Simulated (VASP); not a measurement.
# NaAu2 in VASP: notebook

Runs on NaAu2. Level: PBE. Tasks: single point.

Everything below comes from runs of VASP 6.6.1. Logs are shortened: lines on timing, memory, paths and dates and some standing lists are left out, and cuts for length are marked.

**1. The cell of the first run**

The cell holds a sheet with vacuum, 3 atoms: a = 4.960 Å, b = 4.960 Å, c = 31.477 Å, α = 90.00°, β = 90.00°, γ = 120.00°.

The cell was generated, and may not be a known phase.

**2. Single point, PBE**

INCAR reads:

```
  PREC = Accurate
  ENCUT = 520
  EDIFF = 1E-7
  ISMEAR = 0
  SIGMA = 0.1
  LREAL = False
  LASPH = True
  NELM = 100
  ALGO = Normal
  ISIF = 2
  LWAVE = False
  LCHARG = False
  LDIPOL = True
  IDIPOL = 3
  DIPOL = 0.5 0.5 0.286
  GGA = PE
  NBANDS = 22
```

KPOINTS reads:

```
regular mesh
0
Gamma
  12 12 1
```

POSCAR reads:

```
NaAu2
1.0
    4.9597634283      0.0000000031      0.0000000000
   -2.4798817168      4.2952811241      0.0000000000
    0.0000000000      0.0000000000     31.4774896000
Na Au
1 2
Direct
    0.0000000000      0.0000000000      0.2859186077
    0.6666666667      0.3333333333      0.2859455060
    0.3333333333      0.6666666667      0.2858917093
```

Potentials or basis: VASP PAW PBE potentials, release 64 (Na_pv, Au).

Launch:

```
cat potpaw_PBE.64/Na_pv/POTCAR potpaw_PBE.64/Au/POTCAR > POTCAR
mpirun -np 1 vasp_std > vasp.out
```

OUTCAR:

```text
PREC = Accurate
   ENCUT = 520
   EDIFF = 1E-7
   ISMEAR = 0
   LREAL = False
   LASPH = True
   NELM = 100
   ISIF = 2
   GGA = PE

 ion  position               nearest neighbor table
   1  0.000  0.000  0.286-   2 2.86   3 2.86   2 2.86   3 2.86   2 2.86   3 2.86
   2  0.667  0.333  0.286-   1 2.86   1 2.86   1 2.86   3 2.86   3 2.86   3 2.86
   3  0.333  0.667  0.286-   1 2.86   1 2.86   1 2.86   2 2.86   2 2.86   2 2.86

  LATTYP: Found a hexagonal cell.
 ALAT       =     4.9597634283
 C/A-ratio  =     6.3465707700

  Lattice vectors:

 A1 = (   4.9597634283,   0.0000000031,   0.0000000000)
 A2 = (  -2.4798817168,   4.2952811241,   0.0000000000)
 A3 = (   0.0000000000,   0.0000000000,  31.4774896000)

Analysis of symmetry for initial positions (statically):
=====================================================================
 Subroutine PRICEL returns:
 Original cell was already a primitive cell.

 Routine SETGRP: Setting up the symmetry group for a
 hexagonal supercell.

 Subroutine GETGRP returns: Found 12 space group operations
 (whereof  6 operations were pure point group operations)
 out of a pool of 24 trial point group operations.

The static configuration has the point symmetry C_3v.
 The point group associated with its full space group is D_3d.

Analysis of symmetry for dynamics (positions and initial velocities):
=====================================================================
 Subroutine PRICEL returns:
 Original cell was already a primitive cell.

 Routine SETGRP: Setting up the symmetry group for a
 hexagonal supercell.

 Subroutine GETGRP returns: Found 12 space group operations
 (whereof  6 operations were pure point group operations)
 out of a pool of 24 trial point group operations.

The dynamic configuration has the point symmetry C_3v.
 The point group associated with its full space group is D_3d.

 Subroutine INISYM returns: Found 12 space group operations
 (whereof  6 operations are pure point group operations),
 and found     1 'primitive' translations

----------------------------------------------------------------------------------------

                                     Primitive cell

  volume of cell :     670.5832

  direct lattice vectors                    reciprocal lattice vectors
     4.959763428  0.000000003  0.000000000     0.201622520  0.116406816  0.000000000
    -2.479881717  4.295281124  0.000000000    -0.000000000  0.232813632  0.000000000
     0.000000000  0.000000000 31.477489600     0.000000000  0.000000000  0.031768734

  length of vectors
     4.959763428  4.959763428 31.477489600     0.232813632  0.232813632  0.031768734

[... 84 lines left out ...]
   POTIM  = 0.5000    time-step for ionic-motion
   TEBEG  =    0.0;   TEEND  =   0.0 temperature during run
   PSTRESS=    0.0 pullay stress
   NELECT =      29.0000    total number of electrons
   NUPDOWN=      -1.0000    fix difference up-down
   EMIN   =  10.00;   EMAX   =-10.00  energy-range for DOS
   EFERMI =   0.00;   METHOD = LEGACY
   ISMEAR =     0;   SIGMA  =   0.10  broadening in eV -4-tet -1-fermi 0-gaus
   EFERMI_NEDOS =   21; number of points for ismear=-14 and -15
   IALGO  =     38    algorithm
   IMIX   =      4    mixing-type and parameters
     AMIX     =   0.40;   BMIX     =  1.00
     AMIX_MAG =   1.60;   BMIX_MAG =  1.00
  volume/ion in A,a.u.               =     223.53      1508.44
  Fermi-wavevector in a.u.,A,eV,Ry     =   0.574632  1.085897  4.492673  0.330202
  Thomas-Fermi vector in A             =   1.616400
   LORBIT       =      0    0 simple, 1 ext, 2 COOP (PROOUT), +10 PAW based schemes
   GGA     = PE    functional components
   LHFCALC =     F    Hartree Fock is set to
   AEXX    =    0.0000 exact exchange contribution
   IVDW    =     0    specifies the selected vdW correction
   LEPSILON=     F    determine dielectric tensor
   LRPA    =     F    only Hartree local field effects (RPA)
 non-spin polarized calculation
 Gauss-broadening in eV      SIGMA  =   0.10
  energy-cutoff  :      520.00
  volume of cell :      670.58
 maximum number of plane-waves:     18096
 NGX is ok and might be reduce to    40

 dipolmoment           0.000000      0.000000     -0.000001 electrons x Angstroem

 number of electron      29.0000008 magnetization

 dipolmoment           0.000000      0.000000      0.000000 electrons x Angstroem

 Free energy of the ion-electron system (eV)
  ---------------------------------------------------
  ext. energy  EPLUGINS =         0.00000000
  ---------------------------------------------------
  free energy    TOTEN  =        -7.41255997 eV

  energy without entropy =       -7.41070161  energy(sigma->0) =       -7.41163079

 E-fermi :  -3.7599     XC(G=0):  -1.3529

 val. band max:       -3.9827752544   @ k =   0.3333   0.0833   0.0000
 cond. band min:      -3.6623578302   @ k =   0.2500   0.1667   0.0000
 fundamental gap:      0.3204174242
 Fermi energy:        -3.7598776774

 k-point     1 :       0.0000    0.0000    0.0000
  band No.  band energies     occupation
      1     -27.2296      2.00000
      2     -27.2042      2.00000
      3     -27.2042      2.00000
      4      -9.0727      2.00000
      5      -7.1097      2.00000
      6      -7.1097      2.00000
[... 464 lines left out ...]
     21       3.2495      0.00000
     22       3.2495      0.00000

------------------------ aborting loop because EDIFF is reached ----------------------------------------

 vacuum level on the upper side and lower side of the slab       (xc-potential included)        -0.006        -0.006

  FORCE on cell =-STRESS in cart. coord.  units (eV):
  Direction    XX          YY          ZZ          XY          YZ          ZX
  --------------------------------------------------------------------------------------
  -------------------------------------------------------------------------------------
  Total       -0.0110760     -0.0110760     -0.0299490     -0.0000000      0.0000000      0.0000000
  in kB       -0.0264632     -0.0264632     -0.0715551     -0.0000000      0.0000000      0.0000000
  external PRESSURE =      -0.0414938 kB  Pullay stress =       0.0000000 kB

 VOLUME and BASIS-vectors are now :
 -----------------------------------------------------------------------------
  energy-cutoff  :      520.00
  volume of cell :      670.58
      direct lattice vectors                 reciprocal lattice vectors
     4.959763428  0.000000003  0.000000000     0.201622520  0.116406816  0.000000000
    -2.479881717  4.295281124  0.000000000    -0.000000000  0.232813632  0.000000000
     0.000000000  0.000000000 31.477489600     0.000000000  0.000000000  0.031768734

 POSITION                                       TOTAL-FORCE (eV/Angst)
 -----------------------------------------------------------------------------------
      0.00000      0.00000      9.00000        -0.000000      0.000000      0.000000
      2.47988      1.43176      9.00085         0.000000     -0.000000     -0.001650
     -0.00000      2.86352      8.99915        -0.000000      0.000000      0.001650
 -----------------------------------------------------------------------------------
    total drift:                                0.000000      0.000000     -0.000001

  FREE ENERGIE OF THE ION-ELECTRON SYSTEM (eV)
  ---------------------------------------------------
  free  energy   TOTEN  =        -7.4125599706 eV

  energy  without entropy=       -7.4107016148  energy(sigma->0) =       -7.41163079

 vacuum level on the upper side and lower side of the slab         0.849         0.849
```

OSZICAR:

```text
N       E                     dE             d eps       ncg     rms          rms(c)
DAV:   1     0.187088607640E+03    0.18709E+03   -0.92346E+03   988   0.863E+02
DAV:   2     0.197318860734E+02   -0.16736E+03   -0.15460E+03  1300   0.167E+02
DAV:   3    -0.713741895039E+01   -0.26869E+02   -0.25918E+02  1052   0.665E+01
DAV:   4    -0.761214287237E+01   -0.47472E+00   -0.47406E+00   950   0.118E+01
[... 15 lines left out ...]
DAV:  20    -0.741255890711E+01   -0.17894E-05   -0.23199E-08   704   0.478E-04    0.564E-05
DAV:  21    -0.741255949172E+01   -0.58461E-06   -0.13956E-09   682   0.175E-04    0.441E-05
DAV:  22    -0.741255982573E+01   -0.33401E-06   -0.63730E-11   664   0.151E-04    0.282E-05
DAV:  23    -0.741255993478E+01   -0.10905E-06    0.67725E-10   700   0.766E-05    0.753E-06
DAV:  24    -0.741255997055E+01   -0.35770E-07    0.84024E-10   676   0.539E-05
   1 F= -.74125600E+01 E0= -.74116308E+01  d E =-.185836E-02
```

stdout:

```text
POSCAR found type information on POSCAR NaAu
 POSCAR found :  2 types and       3 ions
 scaLAPACK will be used
 LDA part: xc-table for (Slater+PW92), standard interpolation
 POSCAR, INCAR and KPOINTS ok, starting setup
 FFT: planning ... GRIDC
 FFT: planning ... GRID_SOFT
 FFT: planning ... GRID
 WAVECAR not read
 entering main loop
```

Run time: 5.1 min. Hardware: 1 thread of Intel Xeon 6975P-C (Granite Rapids), shared host; peak memory 0.85 GiB.

Results:

```
Free energy            : -7.4126 eV
Band gap on the k mesh : zero (an odd number of electrons rules out a gap without spin polarisation)
```

Levels at points of the mesh, in eV from the Fermi level:
| k point | band 11 | band 12 | band 13 | band 14 | band 15 | band 16 | band 17 | band 18 |
| --- | --- | --- | --- | --- | --- | --- | --- | --- |
| (0.00, 0.00, 0.00) | -2.68 | -2.19 | -2.19 | -2.09 | 1.48 | 4.31 | 4.37 | 4.69 |
| (0.50, 0.00, 0.00) | -2.37 | -2.04 | -2.01 | -1.53 | -1.16 | 2.69 | 3.54 | 4.62 |

Caveat: spin-orbit coupling is left out, which moves the levels of the heavy elements.

**3. Single point, PBE**

This run uses another cell than the first one.

INCAR reads:

```
ALGO = Normal
DIPOL = 0.5 0.5 0.286
EDIFF = 1E-6
ENCUT = 520
GGA = PE
IDIPOL = 3
ISIF = 2
ISMEAR = 0
LASPH = T
LCHARG = T
LDIPOL = T
LELF = T
LREAL = F
LVACPOTAV = T
LVHAR = T
LWAVE = F
NBANDS = 22
NELM = 100
PREC = Accurate
SIGMA = 0.1
```

KPOINTS reads:

```
k-points
0
Gamma
  12 12 1
```

POSCAR reads:

```
NaAu2
1.0
    4.9720043986      0.0000000031      0.0000000000
   -2.4860022020      4.3058821154      0.0000000000
    0.0000000000      0.0000000000     31.4774896000
Na Au
1 2
Direct
    0.0000000000      0.0000000000      0.2859186077
    0.6666666667      0.3333333333      0.2859881435
    0.3333333333      0.6666666667      0.2858490718
```

Potentials or basis: VASP PAW PBE potentials, release 64 (Na_pv, Au).

Launch:

```
cat potpaw_PBE.64/Na_pv/POTCAR potpaw_PBE.64/Au/POTCAR > POTCAR
mpirun -np 1 vasp_std > vasp.out
```

Wall time 5 min (1 thread of Intel Xeon 6975P-C (Granite Rapids), shared host); peak memory 0.88 GiB.

It converged, with:

```
Free energy            : -7.4122 eV
Largest force          : 0.004 eV/Å
Band gap on the k mesh : zero (an odd number of electrons rules out a gap without spin polarisation)
```

Forces in eV/Å, atoms in the order of the input:
```
Na   0.000  0.000  0.000
Au   0.000  0.000 -0.004
Au   0.000  0.000  0.004
```

Levels at points of the mesh, in eV from the Fermi level:
| k point | band 12 | band 13 | band 14 | band 15 | band 16 | band 17 |
| --- | --- | --- | --- | --- | --- | --- |
| (0.00, 0.00, 0.00) | -2.17 | -2.17 | -2.07 | 1.50 | 4.32 | 4.33 |
| (0.50, 0.00, 0.00) | -2.03 | -2.00 | -1.51 | -1.16 | 2.70 | 3.55 |

Caveat: spin-orbit coupling is left out, which moves the levels of the heavy elements.

The gap in the log of VASP goes by the Fermi energy; the results here count the filled bands.